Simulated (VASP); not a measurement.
Here is a VASP 6.6.1 calculation.

Contents of INCAR:

```
SYSTEM = YB7
PREC = Accurate ; ENCUT = 600
EDIFF = 1E-6 ; ISMEAR = 0
SIGMA = 0.1 ; LREAL = .False.
LASPH = .True. ; NELM = 80
ALGO = Normal ; ISIF = 3
LWAVE = .False. ; LCHARG = .False.
GGA = PE ; IBRION = 2
NSW = 100 ; EDIFFG = -0.01
```

Contents of KPOINTS:

```
regular mesh
0
Gamma
  10 10 10
  0 0 0
```

POSCAR

```
YB7
1.0
    0.0000000000      3.3529437886      3.3529437886
    3.3529437886      0.0000000000      3.3529437886
    3.3529437886      3.3529437886      0.0000000000
Y B
1 7
Direct
    0.0000000000      0.0000000000      0.0000000000
    0.5000000000      0.5000000000      0.5000000000
    0.0000000000      0.5000000000      0.0000000000
    0.5000000000      0.0000000000      0.0000000000
    0.0000000000      0.5000000000      0.5000000000
    0.5000000000      0.0000000000      0.5000000000
    0.0000000000      0.0000000000      0.5000000000
    0.5000000000      0.5000000000      0.0000000000
```

Potentials or basis: VASP PAW PBE potentials, release 64 (Y_sv, B).

The run is started by

```bash
$ cat potpaw_PBE.64/Y_sv/POTCAR potpaw_PBE.64/B/POTCAR > POTCAR
$ mpirun -np 1 vasp_std > vasp.out
```

Task: Estimate the relaxed volume.

Result: 9.37 Å³/atom.

Task: What does it give for the relaxed cell?

Result: a = 4.732 Å, b = 4.732 Å, c = 4.732 Å, α = 60.00°, β = 60.00°, γ = 60.00°.

Task: Estimate the space group after relaxing (to 0.1 Å).

Result: Fm-3m (No. 225).

Final structure:
```cif
data_structure
_symmetry_space_group_name_H-M 'P 1'
_symmetry_Int_Tables_number 1
_cell_length_a 4.7322
_cell_length_b 4.7322
_cell_length_c 4.7322
_cell_angle_alpha 60.000
_cell_angle_beta 60.000
_cell_angle_gamma 60.000
_cell_volume 74.93
loop_
_atom_site_label
_atom_site_type_symbol
_atom_site_fract_x
_atom_site_fract_y
_atom_site_fract_z
_atom_site_occupancy
Y1 Y 0.00000 0.00000 0.00000 1
B1 B 0.50000 0.50000 0.50000 1
B2 B 0.00000 0.50000 0.00000 1
B3 B 0.50000 0.00000 0.00000 1
B4 B 0.00000 0.50000 0.50000 1
B5 B 0.50000 0.00000 0.50000 1
B6 B 0.00000 0.00000 0.50000 1
B7 B 0.50000 0.50000 0.00000 1
```

Cost: the PBE cell relaxation behind this (8 atoms in its input) needed 4.5 min on one MPI rank of Intel Xeon 8481C. The host was shared with other jobs.
